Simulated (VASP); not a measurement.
# Sr (Im-3m) in VASP: further runs, part 2 of 2

VASP 6.6.1. The steps go on from the part before.

## Step 3: Single point, PBEsol

This run uses another cell than the first one, of 62.37 Å³/atom.

Input file INCAR:

```
PREC = Accurate ; ENCUT = 500
EDIFF = 1E-6 ; ISMEAR = -1
SIGMA = 0.1 ; LREAL = False
LASPH = True ; NELM = 120
ALGO = Normal ; ISIF = 2
LWAVE = False ; LCHARG = False
GGA = PS ; NBANDS = 11
GGA_COMPAT = False
```

Input file KPOINTS:

```
Automatic mesh
0
Gamma
  7 7 7
```

Input file POSCAR:

```
Sr
1.0
   -2.4982748581      2.4982748581      2.4982748581
    2.4982748581     -2.4982748581      2.4982748581
    2.4982748581      2.4982748581     -2.4982748581
Sr
1
Direct
    0.0000000000      0.0000000000      0.0000000000
```

Potentials or basis: VASP PAW PBE potentials, release 64 (Sr_sv).

Started as:

```bash
$ cat potpaw_PBE.64/Sr_sv/POTCAR > POTCAR
$ mpirun -np 1 vasp_std > vasp.out
```

OUTCAR:

```text
PREC = Accurate
   ENCUT = 500
   EDIFF = 1E-6
   ISMEAR = -1
   LREAL = False
   LASPH = True
   NELM = 120
   ISIF = 2
   GGA = PS

 ion  position               nearest neighbor table
   1  0.000  0.000  0.000-

  LATTYP: Found a body centered cubic cell.
 ALAT       =     4.9965497162

  Lattice vectors:

 A1 = (  -2.4982748581,   2.4982748581,   2.4982748581)
 A2 = (   2.4982748581,  -2.4982748581,   2.4982748581)
 A3 = (   2.4982748581,   2.4982748581,  -2.4982748581)

Analysis of symmetry for initial positions (statically):
=====================================================================
 Subroutine PRICEL returns:
 Original cell was already a primitive cell.

 Routine SETGRP: Setting up the symmetry group for a
 body centered cubic supercell.

 Subroutine GETGRP returns: Found 48 space group operations
 (whereof 48 operations were pure point group operations)
 out of a pool of 48 trial point group operations.

The static configuration has the point symmetry O_h .

Analysis of symmetry for dynamics (positions and initial velocities):
=====================================================================
 Subroutine PRICEL returns:
 Original cell was already a primitive cell.

 Routine SETGRP: Setting up the symmetry group for a
 body centered cubic supercell.

 Subroutine GETGRP returns: Found 48 space group operations
 (whereof 48 operations were pure point group operations)
 out of a pool of 48 trial point group operations.

The dynamic configuration has the point symmetry O_h .

 Subroutine INISYM returns: Found 48 space group operations
 (whereof 48 operations are pure point group operations),
 and found     1 'primitive' translations

----------------------------------------------------------------------------------------

                                     Primitive cell

  volume of cell :      62.3707

  direct lattice vectors                    reciprocal lattice vectors
    -2.498274858  2.498274858  2.498274858     0.000000000  0.200138107  0.200138107
     2.498274858 -2.498274858  2.498274858     0.200138107  0.000000000  0.200138107
     2.498274858  2.498274858 -2.498274858     0.200138107  0.200138107  0.000000000

  length of vectors
     4.327138986  4.327138986  4.327138986     0.283038025  0.283038025  0.283038025

  position of ions in fractional coordinates (direct lattice)
     0.000000000  0.000000000  0.000000000

  ion indices of the primitive-cell ions
   primitive index   ion index
                 1           1

----------------------------------------------------------------------------------------

 KPOINTS: Automatic mesh

Automatic generation of k-mesh.
 Grid dimensions read from file:
 generate k-points for:    7    7    7

 Generating k-lattice:

  Cartesian coordinates                     Fractional coordinates (reciprocal lattice)
     0.000000000  0.028591158  0.028591158     0.142857143  0.000000000  0.000000000
     0.028591158  0.000000000  0.028591158     0.000000000  0.142857143  0.000000000
     0.028591158  0.028591158  0.000000000     0.000000000  0.000000000  0.142857143

  Length of vectors
     0.040434004  0.040434004  0.040434004

  Shift w.r.t. Gamma in fractional coordinates (k-lattice)
     0.000000000  0.000000000  0.000000000

 Subroutine IBZKPT returns following result:
 ===========================================

 Found     20 irreducible k-points:

 Following reciprocal coordinates:
            Coordinates               Weight
  0.000000  0.000000  0.000000      1.000000
  0.142857  0.000000  0.000000     12.000000
  0.285714  0.000000  0.000000     12.000000
  0.428571  0.000000  0.000000     12.000000
  0.142857  0.142857  0.000000     24.000000
  0.285714  0.142857  0.000000     48.000000
[... 12 lines left out ...]
 -0.428571 -0.428571  0.285714      8.000000
 -0.428571  0.428571  0.428571      6.000000
   k-points           NKPTS =     20   k-points in BZ     NKDIM =     20   number of bands    NBANDS=     11
   number of dos      NEDOS =    301   number of ions     NIONS =      1
   total plane-waves  NPLWV =  32768
   dimension x,y,z NGX =    32 NGY =   32 NGZ =   32
   dimension x,y,z NGXF=    64 NGYF=   64 NGZF=   64
   ions per type =               1
   NGX,Y,Z   is equivalent  to a cutoff of  12.29, 12.29, 12.29 a.u.
   NGXF,Y,Z  is equivalent  to a cutoff of  24.59, 24.59, 24.59 a.u.
 SYSTEM =  unknown system
   PREC   = accura    normal or accurate (medium, high low for compatibility)
   ISTART =      0    job   : 0-new  1-cont  2-samecut
   ICHARG =      2    charge: 1-file 2-atom 10-const
   ISPIN  =      1    spin polarized calculation?
   LNONCOLLINEAR =      F non collinear calculations
   LSORBIT =      F    spin-orbit coupling
   LASPH  =      T    aspherical Exc in radial PAW
   ENCUT  =  500.0 eV  36.75 Ry    6.06 a.u.   7.89  7.89  7.89*2*pi/ulx,y,z
   NELM   =    120;   NELMIN=  2; NELMDL= -5     # of ELM steps
   EDIFF  = 0.1E-05   stopping-criterion for ELM
   LREAL  =      F    real-space projection
   EDIFFG = 0.1E-04   stopping-criterion for IOM
   NSW    =      0    number of steps for IOM
   IBRION =     -1    ionic relax: 0-MD 1-quasi-New 2-CG
   NFREE  =      0    steps in history (QN), initial steepest desc. (CG)
   ISIF   =      2    stress and relaxation
   ISYM   =      2    0-nonsym 1-usesym 2-fastsym
   POTIM  = 0.5000    time-step for ionic-motion
   TEBEG  =    0.0;   TEEND  =   0.0 temperature during run
   PSTRESS=    0.0 pullay stress
   NELECT =      10.0000    total number of electrons
   NUPDOWN=      -1.0000    fix difference up-down
   EMIN   =  10.00;   EMAX   =-10.00  energy-range for DOS
   EFERMI =   0.00;   METHOD = LEGACY
   ISMEAR =    -1;   SIGMA  =   0.10  broadening in eV -4-tet -1-fermi 0-gaus
   EFERMI_NEDOS =   21; number of points for ismear=-14 and -15
   IALGO  =     38    algorithm
   IMIX   =      4    mixing-type and parameters
     AMIX     =   0.40;   BMIX     =  1.00
     AMIX_MAG =   1.60;   BMIX_MAG =  1.00
  volume/ion in A,a.u.               =      62.37       420.90
  Fermi-wavevector in a.u.,A,eV,Ry     =   0.889368  1.680661 10.761863  0.790975
  Thomas-Fermi vector in A             =   2.010919
   LORBIT       =      0    0 simple, 1 ext, 2 COOP (PROOUT), +10 PAW based schemes
   GGA     = PS    functional components
   LHFCALC =     F    Hartree Fock is set to
   AEXX    =    0.0000 exact exchange contribution
   IVDW    =     0    specifies the selected vdW correction
   LEPSILON=     F    determine dielectric tensor
   LRPA    =     F    only Hartree local field effects (RPA)
 non-spin polarized calculation
  energy-cutoff  :      500.00
  volume of cell :       62.37
 maximum number of plane-waves:      1594
   NGX = 15   NGY = 15   NGZ = 15

 number of electron      10.0000000 magnetization

 Free energy of the ion-electron system (eV)
  ---------------------------------------------------
  ext. energy  EPLUGINS =         0.00000000
  ---------------------------------------------------
  free energy    TOTEN  =        -1.79195333 eV

  energy without entropy =       -1.74438686  energy(sigma->0) =       -1.76817009

 E-fermi :   1.0853     XC(G=0):  -7.0529

 val. band max:        1.0471946395   @ k =  -0.4286   0.4286   0.4286
 cond. band min:       1.1698478304   @ k =  -0.4286  -0.4286   0.1429
 fundamental gap:      0.1226531909
 Fermi energy:         1.0852870729

 k-point     1 :       0.0000    0.0000    0.0000
  band No.  band energies     occupation
      1     -35.7058      2.00000
      2     -17.6198      2.00000
      3     -17.6198      2.00000
      4     -17.6198      2.00000
      5      -2.3600      2.00000
      6       3.3020      0.00000
      7       3.3020      0.00000
      8       3.3020      0.00000
      9       4.4976      0.00000
     10       4.4976      0.00000
     11       8.7293      0.00000
[... 253 lines left out ...]
 k-point    20 :      -0.4286    0.4286    0.4286
  band No.  band energies     occupation
      1     -35.6915      2.00000
      2     -17.7113      2.00000
      3     -17.7076      2.00000
      4     -17.7076      2.00000
      5       1.0472      1.18819
      6       1.2197      0.41361
      7       3.8321      0.00000
      8       3.9083      0.00000
      9       3.9083      0.00000
     10       5.4402      0.00000
     11       6.1227      0.00000

------------------------ aborting loop because EDIFF is reached ----------------------------------------

  FORCE on cell =-STRESS in cart. coord.  units (eV):
  Direction    XX          YY          ZZ          XY          YZ          ZX
  --------------------------------------------------------------------------------------
  -------------------------------------------------------------------------------------
  Total       -0.6565848     -0.6565848     -0.6565848     -0.0000000      0.0000000     -0.0000000
  in kB      -16.8663365    -16.8663365    -16.8663365     -0.0000000      0.0000000     -0.0000000
  external PRESSURE =     -16.8663365 kB  Pullay stress =       0.0000000 kB

 VOLUME and BASIS-vectors are now :
 -----------------------------------------------------------------------------
  energy-cutoff  :      500.00
  volume of cell :       62.37
      direct lattice vectors                 reciprocal lattice vectors
    -2.498274858  2.498274858  2.498274858     0.000000000  0.200138107  0.200138107
     2.498274858 -2.498274858  2.498274858     0.200138107  0.000000000  0.200138107
     2.498274858  2.498274858 -2.498274858     0.200138107  0.200138107  0.000000000

 POSITION                                       TOTAL-FORCE (eV/Angst)
 -----------------------------------------------------------------------------------
      0.00000      0.00000      0.00000        -0.000000     -0.000000     -0.000000
 -----------------------------------------------------------------------------------
    total drift:                                0.000000      0.000000     -0.000000

  FREE ENERGIE OF THE ION-ELECTRON SYSTEM (eV)
  ---------------------------------------------------
  free  energy   TOTEN  =        -1.7919533298 eV

  energy  without entropy=       -1.7443868584  energy(sigma->0) =       -1.76817009
```

Run time: 9.5 s. Hardware: 1 thread of Intel Xeon 8481C, shared host; peak memory 0.17 GiB.

Results:

- Free energy: -1.7920 eV
- Pressure: -1.7 GPa
- Band gap on the k mesh: zero (bands 5 and 6 overlap by 0.17 eV)

Levels at points of the mesh, in eV from the Fermi level:
| k point | band 2 | band 3 | band 4 | band 5 | band 6 | band 7 | band 8 | band 9 |
| --- | --- | --- | --- | --- | --- | --- | --- | --- |
| (0.00, 0.00, 0.00) | -18.71 | -18.71 | -18.71 | -3.45 | 2.22 | 2.22 | 2.22 | 3.41 |

Caveat: the PAW data sets were made with another functional, which shifts forces and pressure a little.

The gap in the log of VASP goes by the Fermi energy; the results here count the filled bands.